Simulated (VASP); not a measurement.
Input of a VASP 6.6.1 run:

File INCAR:

```
PREC = Accurate
ENCUT = 500
EDIFF = 1E-6
ISMEAR = 0
SIGMA = 0.2
LREAL = False
LASPH = True
NELM = 120
ALGO = Normal
ISIF = 2
LWAVE = False
LCHARG = False
GGA = PE
NBANDS = 22
GGA_COMPAT = False
```

File KPOINTS:

```
Automatic mesh
0
Gamma
  6 6 4
```

The input POSCAR:

```
Zn2S
1.0
    4.5649551951     -0.0000000033      0.0000000000
   -2.2824775946      3.9533671677      0.0000000000
    0.0000000000      0.0000000000      4.8319294458
Zn S
2 1
Direct
    0.3333333333      0.6666666667      0.0000000000
    0.6666666667      0.3333333333      0.0000000000
    0.0000000000      0.0000000000      0.0000000000
```

Potentials or basis: VASP PAW PBE potentials, release 64 (Zn, S).

Run with:

```console
$ cat potpaw_PBE.64/Zn/POTCAR potpaw_PBE.64/S/POTCAR > POTCAR
$ mpirun -np 1 vasp_std > vasp.out
```

Task: Predict the pressure.

Result: 0.2 GPa.

Task: Predict the band gap on the k mesh.

Result: Zero (bands 15 and 16 overlap by 1.23 eV).

Stress tensor (GPa, compression positive):
```
0.31 0.00 0.00
0.00 0.31 0.00
0.00 0.00 0.13
```

The PBE single point behind this (3 atoms in its input) needed 29 s of wall time on one MPI rank of Intel Xeon 8481C. The host was shared with other jobs, which can slow a run.
